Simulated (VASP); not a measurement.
Wanted: the native input for a VASP 6.6.1 run.

| Quantity | Value |
| --- | --- |
| Task | single point |
| Functional | PBEsol |
| Potentials or basis | VASP PAW PBE potentials, release 64 (Cr_pv) |
| Cutoff | 520 eV |
| k mesh | 20 × 20 × 20 |
| Occupations | gaussian, width 0.1 eV |
| Spin | no spin polarisation |
| Dipole correction | no |
| Further INCAR settings | ALGO = Fast; EDIFF = 1e-06; NBANDS = 12 |

The structure of Cr lies in POSCAR:

```
Cr
1.0
   -1.3635387206      1.3635387206      1.3635387206
    1.3635387206     -1.3635387206      1.3635387206
    1.3635387206      1.3635387206     -1.3635387206
Cr
1
Direct
    0.0000000000      0.0000000000      0.0000000000
```

This cell differs from its parent crystal: volume scaled by 0.91.

The input as run:

INCAR

```
SYSTEM = Cr
  PREC = Accurate
  ENCUT = 520
  EDIFF = 1E-6
  ISMEAR = 0
  SIGMA = 0.1
  LREAL = .FALSE.
  LASPH = .TRUE.
  NELM = 100
  ALGO = Fast
  ISIF = 2
  LWAVE = .FALSE.
  LCHARG = .FALSE.
  GGA = PS
  NBANDS = 12
```

KPOINTS

```
regular mesh
0
G
  20 20 20
  0 0 0
```

Potentials or basis: VASP PAW PBE potentials, release 64 (Cr_pv).

Run with:

```sh
$ cat potpaw_PBE.64/Cr_pv/POTCAR > POTCAR
$ mpirun -np 1 vasp_std > vasp.out
```

Results of the run:

```yaml
Pressure: 32.1 GPa
Band_gap_on_the_k_mesh: zero (band 6 reaches 15.75 eV, above the bottom of band 7 at 11.69 eV)
```

Caveat: the PAW data sets were made with another functional, which shifts forces and pressure a little; the run has no spin polarisation.

Run time: 11 s on 1 thread of Intel(R) Xeon(R) 6975P-C (Granite Rapids), on a shared host, peak memory 0.14 GiB.
